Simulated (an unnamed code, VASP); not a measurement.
**Ca in VASP and in the unnamed code**

The input INCAR:

```
  PREC = Accurate
  ENCUT = 520
  EDIFF = 1E-7
  ISMEAR = 1
  SIGMA = 0.01
  LREAL = False
  LASPH = True
  NELM = 60
  ALGO = Normal
  ISIF = 2
  LWAVE = False
  LCHARG = False
  GGA = CA
  NBANDS = 11
```

File KPOINTS:

```
Automatic mesh
0
Gamma
  10 10 10
```

POSCAR

```
Ca
1.0
    0.0000000000      2.6714532750      2.6714532750
    2.6714532750      0.0000000000      2.6714532750
    2.6714532750      2.6714532750      0.0000000000
Ca
1
Direct
    0.0000000000      0.0000000000      0.0000000000
```

Input for the unnamed code:

```yaml
crystal:
  lattice:
    - [0.0, 2.671453275, 2.671453275]
    - [2.671453275, 0.0, 2.671453275]
    - [2.671453275, 2.671453275, 0.0]
  atoms:
    - { symbol: Ca, position: [0.0, 0.0, 0.0] }
hamiltonian:
  xc: lda
  pseudopotentials:
    kind: paw
    paw:
      Ca: "pseudopotentials/Ca.paw"
basis:
  ecutwfc: 420
  fft_grid_basis: typed
kpoints:
  mp_grid: { grid: [10, 10, 10], shift: [0, 0, 0] }
magnetization:
  spin_polarized: false
scf:
  occupations: { method: methfessel_paxton, width: 0.01 }
  lower_state_search: "off"
output:
  stress: true
  write_density: true
  write_potential: true
  elf: true
  volumetric_format: npy
```

Alike in both runs: task single point; functional LDA; k mesh 10 × 10 × 10; occupations methfessel-paxton of order 1, width 0.01 eV; no spin polarisation.

|  | VASP | unnamed code |
| --- | --- | --- |
| version | VASP 6.6.1 | unnamed code |
| potentials or method | VASP PAW LDA potentials, release 64 (Ca_sv), cutoff 520 eV | plane waves (420 eV) with PAW, scalar-relativistic |
| valence electrons in the cell | 10 | 10 |

```csv
,VASP,unnamed code,unnamed code less VASP
pressure (GPa),-0.1,-0.1,-0.01
```

LDA's correlation is that of Perdew and Zunger in VASP and of Perdew and Wang (1992) in the unnamed code.

Run times:

- unnamed code: 0.44 s of wall time on 2 threads of an Intel Xeon 6975P-C (Granite Rapids), started by `dft run input.yaml --threads 2 --pin off --max-ram 5120MiB --backend cpu --events-out ev --progress --plain --runs-dir out`.

Each time is that of a single run on a host shared with other jobs, which can slow it. A time includes anything else that the run computed. The unnamed code was a development build.
